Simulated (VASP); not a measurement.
# Sb (Pm-3m) in VASP: elastic constants with LDA

Aim: the elastic constants of Sb with LDA.

All numbers are computed with VASP 6.6.1; they aren't measurements. Logs are shortened: lines on timing, memory, paths and dates and some standing lists are left out, and cuts for length are marked.

### 1 The cell of the first run

Symmetry: Pm-3m, No. 221, cubic system. Conventional cell: a = 3.042 Å, b = 3.042 Å, c = 3.042 Å, α = 90.00°, β = 90.00°, γ = 90.00°. Sb (site symmetry m-3m) has 6 Sb at 3.04 Å within 4.0 Å.

This isn't the form of Sb at room conditions, which is rhombohedral.

### 2 Elastic constants, LDA

The input, INCAR:

```
  PREC = Accurate
  ENCUT = 600
  EDIFF = 1E-8
  ISMEAR = -1
  SIGMA = 0.15
  LREAL = F
  LASPH = T
  NELM = 100
  ALGO = Normal
  ISIF = 3
  LWAVE = F
  LCHARG = T
  GGA = CA
  IBRION = 6
  NFREE = 2
  POTIM = 0.015
  NSW = 1
```

The input, KPOINTS:

```
Automatic mesh
0
Gamma
  16 16 16
```

The input, POSCAR:

```
Sb
1.0
    3.0417094216      0.0000000000      0.0000000000
    0.0000000000      3.0417094216      0.0000000000
    0.0000000000      0.0000000000      3.0417094216
Sb
1
Direct
    0.0000000000      0.0000000000      0.0000000000
```

Potentials or basis: VASP PAW LDA potentials, release 64 (Sb).

On the command line:

```sh
> cat potpaw_LDA.64/Sb/POTCAR > POTCAR
> mpirun -np 1 vasp_std > vasp.out
```

OUTCAR:

```text
PREC = Accurate
   ENCUT = 600
   EDIFF = 1E-8
   ISMEAR = -1
   LREAL = F
   LASPH = T
   NELM = 100
   ISIF = 3
   GGA = CA
   IBRION = 6
   NFREE = 2
   POTIM = 0.015
   NSW = 1

 ion  position               nearest neighbor table
   1  0.000  0.000  0.000-

  LATTYP: Found a simple cubic cell.
 ALAT       =     3.0417094216

  Lattice vectors:

 A1 = (   3.0417094216,   0.0000000000,   0.0000000000)
 A2 = (   0.0000000000,   3.0417094216,   0.0000000000)
 A3 = (   0.0000000000,   0.0000000000,   3.0417094216)

Analysis of symmetry for initial positions (statically):
=====================================================================
 Subroutine PRICEL returns:
 Original cell was already a primitive cell.

 Routine SETGRP: Setting up the symmetry group for a
 simple cubic supercell.

 Subroutine GETGRP returns: Found 48 space group operations
 (whereof 48 operations were pure point group operations)
 out of a pool of 48 trial point group operations.

The static configuration has the point symmetry O_h .

Analysis of symmetry for dynamics (positions and initial velocities):
=====================================================================
 Subroutine PRICEL returns:
 Original cell was already a primitive cell.

 Routine SETGRP: Setting up the symmetry group for a
 simple cubic supercell.

 Subroutine GETGRP returns: Found 48 space group operations
 (whereof 48 operations were pure point group operations)
 out of a pool of 48 trial point group operations.

The dynamic configuration has the point symmetry O_h .

 Subroutine INISYM returns: Found 48 space group operations
 (whereof 48 operations are pure point group operations),
 and found     1 'primitive' translations

----------------------------------------------------------------------------------------

                                     Primitive cell

  volume of cell :      28.1419

[... 461 lines left out ...]

[... ionic steps 4 to 12 ...]

--------------------------------------- Ionic step       13  -------------------------------------------

 number of electron       5.0000000 magnetization

------------------------ aborting loop because EDIFF is reached ----------------------------------------
[... 65 lines left out ...]
--------------------------------------- Ionic step       15  -------------------------------------------

 number of electron       5.0000000 magnetization

 Free energy of the ion-electron system (eV)
  ---------------------------------------------------
  ext. energy  EPLUGINS =         0.00000000
  ---------------------------------------------------
  free energy    TOTEN  =        -4.80830566 eV

  energy without entropy =       -4.77245068  energy(sigma->0) =       -4.79037817

 E-fermi :   7.7445     XC(G=0): -10.0457

 val. band max:        7.7284885201   @ k =   0.1875   0.1875   0.1250
 cond. band min:       7.8394805418   @ k =   0.4375   0.2500   0.0000
 fundamental gap:      0.1109920216
 Fermi energy:         7.7445482433

 k-point     1 :       0.0000    0.0000    0.0000
  band No.  band energies     occupation
      1      -5.1075      2.00000
      2      11.1320      0.00000
      3      11.1320      0.00000
      4      11.1320      0.00000
      5      14.7068      0.00000
      6      14.7068      0.00000
[... 235 lines left out ...]
  FREE ENERGIE OF THE ION-ELECTRON SYSTEM (eV)
  ---------------------------------------------------
  free  energy   TOTEN  =        -4.8083056648 eV

  energy  without entropy=       -4.7724506760  energy(sigma->0) =       -4.79037817

 INTERNAL STRAIN TENSORS FROM STRAINED CELLS
 ============================================

 INTERNAL STRAIN TENSOR FOR ION    1 for displacements in x,y,z  (eV/Angst):
          X           Y           Z          XY          YZ          ZX
  --------------------------------------------------------------------------------
  x     0.00000     0.00000     0.00000     0.00000     0.00000    -0.00000
  y     0.00000     0.00000     0.00000     0.00000     0.00000     0.00000
  z     0.00000     0.00000     0.00000     0.00000     0.00000     0.00000

 INTERNAL STRAIN TENSORS FROM DISPLACED ATOMS
 ============================================

 INTERNAL STRAIN TENSOR FOR ION    1 for displacements in x,y,z  (eV/Angst):
          X           Y           Z          XY          YZ          ZX
  --------------------------------------------------------------------------------
  x     0.00000     0.00000     0.00000     0.00000     0.00000     0.00000
  y     0.00000     0.00000     0.00000     0.00000     0.00000     0.00000
  z     0.00000     0.00000     0.00000     0.00000     0.00000     0.00000

 Eigenvectors and eigenvalues of the dynamical matrix
 ----------------------------------------------------

   1 f/i=    0.000000 THz     0.000000 2PiTHz    0.000000 cm-1     0.000000 meV
             X         Y         Z           dx          dy          dz
      0.000000  0.000000  0.000000     1.000000    0.000000    0.000000

   2 f/i=    0.000000 THz     0.000000 2PiTHz    0.000000 cm-1     0.000000 meV
             X         Y         Z           dx          dy          dz
      0.000000  0.000000  0.000000     0.000000    1.000000    0.000000

   3 f/i=    0.000000 THz     0.000000 2PiTHz    0.000000 cm-1     0.000000 meV
             X         Y         Z           dx          dy          dz
      0.000000  0.000000  0.000000     0.000000    0.000000    1.000000

--------------------------------------------------------------------------------------------------------

 ELASTIC MODULI CONTR FROM IONIC RELAXATION (kBar)
 Direction    XX          YY          ZZ          XY          YZ          ZX
 --------------------------------------------------------------------------------
 XX           0.0000      0.0000      0.0000      0.0000      0.0000      0.0000
 YY           0.0000      0.0000      0.0000      0.0000      0.0000      0.0000
 ZZ           0.0000      0.0000      0.0000      0.0000      0.0000      0.0000
 XY           0.0000      0.0000      0.0000      0.0000      0.0000      0.0000
 YZ           0.0000      0.0000      0.0000      0.0000      0.0000      0.0000
 ZX           0.0000      0.0000      0.0000      0.0000      0.0000      0.0000
 --------------------------------------------------------------------------------

 TOTAL ELASTIC MODULI (kBar)
 Direction    XX          YY          ZZ          XY          YZ          ZX
 --------------------------------------------------------------------------------
 XX        1555.6205    232.0248    232.0248      0.0000     -0.0000      0.0000
 YY         232.0248   1555.6205    232.0248     -0.0000      0.0000      0.0000
 ZZ         232.0248    232.0248   1555.6205     -0.0000     -0.0000      0.0000
 XY           0.0000     -0.0000     -0.0000    138.8122      0.0000      0.0000
 YZ          -0.0000      0.0000     -0.0000      0.0000    138.8122      0.0000
 ZX           0.0000      0.0000      0.0000      0.0000      0.0000    138.8122
 --------------------------------------------------------------------------------
```

stdout:

```text
POSCAR found type information on POSCAR Sb
 POSCAR found :  1 types and       1 ions
 scaLAPACK will be used
 LDA part: xc-table for (Slater(with rela. corr.)+CA(PZ))
 , standard interpolation
 POSCAR, INCAR and KPOINTS ok, starting setup
 FFT: planning ... GRIDC
 FFT: planning ... GRID_SOFT
 FFT: planning ... GRID
 WAVECAR not read
 entering main loop
 Found     1 degrees of freedom:
 Adding 6 more for cell shape distortion
 Finite differences POTIM= 0.01500 DOF=   7
 bond charge predicted
 Finite differences progress:
 bond charge predicted
 Finite differences progress:
 bond charge predicted
 Finite differences progress:
 bond charge predicted
 Finite differences progress:
 bond charge predicted
 Finite differences progress:
 bond charge predicted
 Finite differences progress:
 bond charge predicted
 Finite differences progress:
 bond charge predicted
 Finite differences progress:
 bond charge predicted
 Finite differences progress:
 bond charge predicted
 Finite differences progress:
 bond charge predicted
 Finite differences progress:
 bond charge predicted
 Finite differences progress:
 bond charge predicted
 Finite differences progress:
 bond charge predicted
 Finite differences progress:
```

Run time: 4.8 min. Hardware: 1 thread of AMD EPYC 9R45 (Zen 5), shared host; peak memory 0.48 GiB.

What came out:

```
Elastic constants C11, C12, C44 : 156, 23, 14 GPa
Voigt bulk modulus              : 68 GPa
```

Elastic tensor in Voigt notation (GPa, in the Cartesian axes of the cell as first typed):
```
156  23  23   0   0   0
 23 156  23   0   0   0
 23  23 156   0   0   0
  0   0   0  14   0   0
  0   0   0   0  14   0
  0   0   0   0   0  14
```

Clamped-ion elastic tensor (GPa):
```
156  23  23   0   0   0
 23 156  23   0   0   0
 23  23 156   0   0   0
  0   0   0  14   0   0
  0   0   0   0  14   0
  0   0   0   0   0  14
```

Note on the elastic constants: the cell is under a pressure of 0.25 GPa, the mean of the first three numbers on the first "in kB" line of OUTCAR. VASP's IBRION = 6 tables leave the pressure out of the nine constants of the upper-left block (C11, C12, …, C33). This is a convention, and it matters only for a stressed cell: the moduli and the test of stability need the slopes of stress against strain, which include it. So 0.25 GPa was added to those nine, and the others, such as C44, are unchanged. The table in the OUTCAR excerpt is as VASP printed it.

Caveat: spin-orbit coupling is left out, which moves the levels of the heavy elements.
